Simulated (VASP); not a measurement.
# Zn2CdH6 (Fm-3m) in VASP: notebook

Zn2CdH6 is run at these levels: PBE; tasks: single point, relaxation of cell and atoms.

Everything below comes from runs of VASP 6.6.1. Logs are shortened: lines on timing, memory, paths and dates and some standing lists are left out, and cuts for length are marked.

### 1 The cell of the first run

Symmetry: Fm-3m, No. 225, cubic system. Conventional cell: a = 7.146 Å, b = 7.146 Å, c = 7.146 Å, α = 90.00°, β = 90.00°, γ = 90.00°. Zn (site symmetry -43m) has 12 H at 2.53 Å and 4 Cd at 3.09 Å within 3.3 Å. Within 2.3 Å of Cd (site symmetry m-3m) lie 6 H at 1.72 Å. Within 2.3 Å of H (site symmetry 4mm) lie 1 Cd at 1.72 Å.

The cell was generated, and may not be a known phase.

### 2 Single point, PBE

INCAR reads:

```
SYSTEM = Zn2CdH6
PREC = Accurate
ENCUT = 500
EDIFF = 1E-6
ISMEAR = 0
SIGMA = 0.1
LREAL = .FALSE.
LASPH = .TRUE.
NELM = 120
ALGO = Normal
ISIF = 2
LWAVE = .FALSE.
LCHARG = .FALSE.
GGA = PE
NBANDS = 31
GGA_COMPAT = .FALSE.
```

KPOINTS reads:

```
Automatic mesh
0
G
  4 4 4
  0 0 0
```

POSCAR reads:

```
Zn2CdH6
1.0
    0.0000000000      3.5729693400      3.5729693400
    3.5729693400      0.0000000000      3.5729693400
    3.5729693400      3.5729693400      0.0000000000
Zn Cd H
2 1 6
Direct
    0.2500000000      0.2500000000      0.2500000000
    0.7500000000      0.7500000000      0.7500000000
    0.0000000000      0.0000000000      0.0000000000
    0.7600000100      0.2399999900      0.2399999900
    0.2399999900      0.7600000100      0.2399999900
    0.2399999900      0.7600000100      0.7600000100
    0.7600000100      0.2399999900      0.7600000100
    0.2399999900      0.2399999900      0.7600000100
    0.7600000100      0.7600000100      0.2399999900
```

Potentials or basis: VASP PAW PBE potentials, release 64 (Zn, Cd, H).

On the command line:

```sh
$ cat potpaw_PBE.64/Zn/POTCAR potpaw_PBE.64/Cd/POTCAR potpaw_PBE.64/H/POTCAR > POTCAR
$ mpirun -np 1 vasp_std > vasp.out
```

OUTCAR:

```text
SYSTEM = Zn2CdH6
   PREC = Accurate
   ENCUT = 500
   EDIFF = 1E-6
   ISMEAR = 0
   LREAL = .FALSE.
   LASPH = .TRUE.
   NELM = 120
   ISIF = 2
   GGA = PE

 ion  position               nearest neighbor table
   1  0.250  0.250  0.250-   3 3.09   3 3.09   3 3.09   3 3.09
   2  0.750  0.750  0.750-   3 3.09   3 3.09   3 3.09   3 3.09
   3  0.000  0.000  0.000-   4 1.72   5 1.72   6 1.72   7 1.72   8 1.72   9 1.72   2 3.09   2 3.09
                             1 3.09   2 3.09   2 3.09   1 3.09   1 3.09   1 3.09
   4  0.760  0.240  0.240-   3 1.72
   5  0.240  0.760  0.240-   3 1.72
   6  0.240  0.760  0.760-   3 1.72
   7  0.760  0.240  0.760-   3 1.72
   8  0.240  0.240  0.760-   3 1.72
   9  0.760  0.760  0.240-   3 1.72

  LATTYP: Found a face centered cubic cell.
 ALAT       =     7.1459386800

  Lattice vectors:

 A1 = (   0.0000000000,   3.5729693400,   3.5729693400)
 A2 = (   3.5729693400,   0.0000000000,   3.5729693400)
 A3 = (   3.5729693400,   3.5729693400,   0.0000000000)

Analysis of symmetry for initial positions (statically):
=====================================================================
 Subroutine PRICEL returns:
 Original cell was already a primitive cell.

 Routine SETGRP: Setting up the symmetry group for a
 face centered cubic supercell.

 Subroutine GETGRP returns: Found 48 space group operations
 (whereof 48 operations were pure point group operations)
 out of a pool of 48 trial point group operations.

The static configuration has the point symmetry O_h .

Analysis of symmetry for dynamics (positions and initial velocities):
=====================================================================
 Subroutine PRICEL returns:
 Original cell was already a primitive cell.

 Routine SETGRP: Setting up the symmetry group for a
 face centered cubic supercell.

 Subroutine GETGRP returns: Found 48 space group operations
 (whereof 48 operations were pure point group operations)
 out of a pool of 48 trial point group operations.

The dynamic configuration has the point symmetry O_h .

 Subroutine INISYM returns: Found 48 space group operations
 (whereof 48 operations are pure point group operations),
 and found     1 'primitive' translations

----------------------------------------------------------------------------------------

                                     Primitive cell

  volume of cell :      91.2258

  direct lattice vectors                    reciprocal lattice vectors
     0.000000000  3.572969340  3.572969340    -0.139939628  0.139939628  0.139939628
     3.572969340  0.000000000  3.572969340     0.139939628 -0.139939628  0.139939628
     3.572969340  3.572969340  0.000000000     0.139939628  0.139939628 -0.139939628

  length of vectors
     5.052941699  5.052941699  5.052941699     0.242382546  0.242382546  0.242382546

  position of ions in fractional coordinates (direct lattice)
     0.250000000  0.250000000  0.250000000
     0.750000000  0.750000000  0.750000000
     0.000000000  0.000000000  0.000000000
     0.760000010  0.239999990  0.239999990
     0.239999990  0.760000010  0.239999990
     0.239999990  0.760000010  0.760000010
     0.760000010  0.239999990  0.760000010
     0.239999990  0.239999990  0.760000010
     0.760000010  0.760000010  0.239999990

  ion indices of the primitive-cell ions
   primitive index   ion index
                 1           1
                 2           2
                 3           3
                 4           4
                 5           5
                 6           6
                 7           7
                 8           8
                 9           9

----------------------------------------------------------------------------------------

 KPOINTS: Automatic mesh

Automatic generation of k-mesh.
 Grid dimensions read from file:
 generate k-points for:    4    4    4

 Generating k-lattice:

  Cartesian coordinates                     Fractional coordinates (reciprocal lattice)
    -0.034984907  0.034984907  0.034984907     0.250000000  0.000000000  0.000000000
     0.034984907 -0.034984907  0.034984907     0.000000000  0.250000000  0.000000000
     0.034984907  0.034984907 -0.034984907     0.000000000  0.000000000  0.250000000

  Length of vectors
     0.060595636  0.060595636  0.060595636

  Shift w.r.t. Gamma in fractional coordinates (k-lattice)
     0.000000000  0.000000000  0.000000000

 Subroutine IBZKPT returns following result:
 ===========================================

 Found      8 irreducible k-points:

 Following reciprocal coordinates:
            Coordinates               Weight
  0.000000  0.000000  0.000000      1.000000
  0.250000  0.000000  0.000000      8.000000
  0.500000  0.000000  0.000000      4.000000
  0.250000  0.250000  0.000000      6.000000
  0.500000  0.250000  0.000000     24.000000
 -0.250000  0.250000  0.000000     12.000000
  0.500000  0.500000  0.000000      3.000000
 -0.250000  0.500000  0.250000      6.000000
   k-points           NKPTS =      8   k-points in BZ     NKDIM =      8   number of bands    NBANDS=     31
   number of dos      NEDOS =    301   number of ions     NIONS =      9
   total plane-waves  NPLWV =  64000
   dimension x,y,z NGX =    40 NGY =   40 NGZ =   40
   dimension x,y,z NGXF=    80 NGYF=   80 NGZF=   80
   ions per type =               2   1   6
   NGX,Y,Z   is equivalent  to a cutoff of  13.16, 13.16, 13.16 a.u.
   NGXF,Y,Z  is equivalent  to a cutoff of  26.32, 26.32, 26.32 a.u.
 SYSTEM =  Zn2CdH6
   PREC   = accura    normal or accurate (medium, high low for compatibility)
   ISTART =      0    job   : 0-new  1-cont  2-samecut
   ICHARG =      2    charge: 1-file 2-atom 10-const
   ISPIN  =      1    spin polarized calculation?
   LNONCOLLINEAR =      F non collinear calculations
   LSORBIT =      F    spin-orbit coupling
   LASPH  =      T    aspherical Exc in radial PAW
   ENCUT  =  500.0 eV  36.75 Ry    6.06 a.u.   9.21  9.21  9.21*2*pi/ulx,y,z
   NELM   =    120;   NELMIN=  2; NELMDL= -5     # of ELM steps
   EDIFF  = 0.1E-05   stopping-criterion for ELM
   LREAL  =      F    real-space projection
   EDIFFG = 0.1E-04   stopping-criterion for IOM
   NSW    =      0    number of steps for IOM
   IBRION =     -1    ionic relax: 0-MD 1-quasi-New 2-CG
   NFREE  =      0    steps in history (QN), initial steepest desc. (CG)
   ISIF   =      2    stress and relaxation
   ISYM   =      2    0-nonsym 1-usesym 2-fastsym
   POTIM  = 0.5000    time-step for ionic-motion
   TEBEG  =    0.0;   TEEND  =   0.0 temperature during run
   PSTRESS=    0.0 pullay stress
   NELECT =      42.0000    total number of electrons
   NUPDOWN=      -1.0000    fix difference up-down
   EMIN   =  10.00;   EMAX   =-10.00  energy-range for DOS
   EFERMI =   0.00;   METHOD = LEGACY
   ISMEAR =     0;   SIGMA  =   0.10  broadening in eV -4-tet -1-fermi 0-gaus
   EFERMI_NEDOS =   21; number of points for ismear=-14 and -15
   IALGO  =     38    algorithm
   IMIX   =      4    mixing-type and parameters
     AMIX     =   0.40;   BMIX     =  1.00
     AMIX_MAG =   1.60;   BMIX_MAG =  1.00
  volume/ion in A,a.u.               =      10.14        68.40
  Fermi-wavevector in a.u.,A,eV,Ry     =   1.264111  2.388824 21.741801  1.597977
  Thomas-Fermi vector in A             =   2.397433
   LORBIT       =      0    0 simple, 1 ext, 2 COOP (PROOUT), +10 PAW based schemes
   GGA     = PE    functional components
   LHFCALC =     F    Hartree Fock is set to
   AEXX    =    0.0000 exact exchange contribution
   IVDW    =     0    specifies the selected vdW correction
   LEPSILON=     F    determine dielectric tensor
   LRPA    =     F    only Hartree local field effects (RPA)
 non-spin polarized calculation
 Gauss-broadening in eV      SIGMA  =   0.10
  energy-cutoff  :      500.00
  volume of cell :       91.23
 maximum number of plane-waves:      2332
 NGX is ok and might be reduce to    40
   NGX = 19   NGY = 19   NGZ = 19

 number of electron      42.0000013 magnetization

 Free energy of the ion-electron system (eV)
  ---------------------------------------------------
  ext. energy  EPLUGINS =         0.00000000
  ---------------------------------------------------
  free energy    TOTEN  =       -14.57782965 eV

  energy without entropy =      -14.55375412  energy(sigma->0) =      -14.56579189

 E-fermi :   1.0614     XC(G=0):  -9.8236

 val. band max:        1.0386765499   @ k =  -0.2500   0.2500   0.0000
 cond. band min:       1.1126129962   @ k =   0.2500   0.0000   0.0000
 fundamental gap:      0.0739364463
 Fermi energy:         1.0613912271

 k-point     1 :       0.0000    0.0000    0.0000
  band No.  band energies     occupation
      1      -9.6749      2.00000
      2      -9.6749      2.00000
      3      -9.0059      2.00000
      4      -8.7083      2.00000
      5      -8.7083      2.00000
      6      -8.7083      2.00000
[... 23 lines left out ...]
     30       5.8012      0.00000
     31      14.4434      0.00000

 k-point     2 :       0.2500    0.0000    0.0000
  band No.  band energies     occupation
      1      -9.6822      2.00000
      2      -9.6822      2.00000
      3      -8.7458      2.00000
      4      -8.6992      2.00000
      5      -8.6992      2.00000
      6      -8.5107      2.00000
[... 23 lines left out ...]
     30       8.3622      0.00000
     31      11.9949      0.00000

 k-point     3 :       0.5000    0.0000    0.0000
  band No.  band energies     occupation
      1      -9.6896      2.00000
      2      -9.6896      2.00000
      3      -8.7563      2.00000
      4      -8.6895      2.00000
      5      -8.6895      2.00000
      6      -7.7013      2.00000
[... 159 lines left out ...]
     30       9.2610      0.00000
     31       9.3392      0.00000

 k-point     8 :      -0.2500    0.5000    0.2500
  band No.  band energies     occupation
      1      -9.7461      2.00000
      2      -9.6609      2.00000
      3      -8.7191      2.00000
      4      -8.7191      2.00000
      5      -8.6698      2.00000
      6      -7.2484      2.00000
[... 23 lines left out ...]
     30      10.0355      0.00000
     31      10.0355      0.00000

------------------------ aborting loop because EDIFF is reached ----------------------------------------

  FORCE on cell =-STRESS in cart. coord.  units (eV):
  Direction    XX          YY          ZZ          XY          YZ          ZX
  --------------------------------------------------------------------------------------
  -------------------------------------------------------------------------------------
  Total        4.0399197      4.0399197      4.0399197     -0.0000000      0.0000000      0.0000000
  in kB       70.9521324     70.9521324     70.9521324     -0.0000000      0.0000000      0.0000000
  external PRESSURE =      70.9521324 kB  Pullay stress =       0.0000000 kB

 VOLUME and BASIS-vectors are now :
 -----------------------------------------------------------------------------
  energy-cutoff  :      500.00
  volume of cell :       91.23
      direct lattice vectors                 reciprocal lattice vectors
     0.000000000  3.572969340  3.572969340    -0.139939628  0.139939628  0.139939628
     3.572969340  0.000000000  3.572969340     0.139939628 -0.139939628  0.139939628
     3.572969340  3.572969340  0.000000000     0.139939628  0.139939628 -0.139939628

 POSITION                                       TOTAL-FORCE (eV/Angst)
 -----------------------------------------------------------------------------------
      1.78648      1.78648      1.78648        -0.000000     -0.000000     -0.000000
      5.35945      5.35945      5.35945        -0.000000     -0.000000     -0.000000
      0.00000      0.00000      0.00000        -0.000000     -0.000000     -0.000000
      1.71503      3.57297      3.57297         1.685851     -0.000000     -0.000000
      3.57297      1.71503      3.57297        -0.000000      1.685851     -0.000000
      5.43091      3.57297      3.57297        -1.685851     -0.000000     -0.000000
      3.57297      5.43091      3.57297        -0.000000     -1.685851     -0.000000
      3.57297      3.57297      1.71503        -0.000000     -0.000000      1.685851
      3.57297      3.57297      5.43091        -0.000000     -0.000000     -1.685851
 -----------------------------------------------------------------------------------
    total drift:                                0.000000     -0.000000      0.000000

  FREE ENERGIE OF THE ION-ELECTRON SYSTEM (eV)
  ---------------------------------------------------
  free  energy   TOTEN  =       -14.5778296548 eV

  energy  without entropy=      -14.5537541227  energy(sigma->0) =      -14.56579189
```

It took 38 s on 1 thread of Intel Xeon (Emerald Rapids), shared host; peak memory 0.24 GiB.

What came out:

* Free energy: -14.5778 eV
* Pressure: 7.1 GPa
* Largest force: 1.686 eV/Å
* Band gap on the k mesh: zero (bands 21 and 22 overlap by 1.59 eV)

Forces in eV/Å, atoms in the order of the input:
```
Zn   0.000  0.000  0.000
Zn   0.000  0.000  0.000
Cd   0.000  0.000  0.000
H    1.686  0.000  0.000
H    0.000  1.686  0.000
H   -1.686  0.000  0.000
H    0.000 -1.686  0.000
H    0.000  0.000  1.686
H    0.000  0.000 -1.686
```

Caveat: the k points lie up to 0.38 Å⁻¹ apart, too coarse for converged energies and pressures of a metal; forces of over 1 eV/Å act on the atoms, so gaps and moduli don't describe the material at rest.

(Continued in part 2 of 2.)

The gap in the log of VASP goes by the Fermi energy; the results here count the filled bands.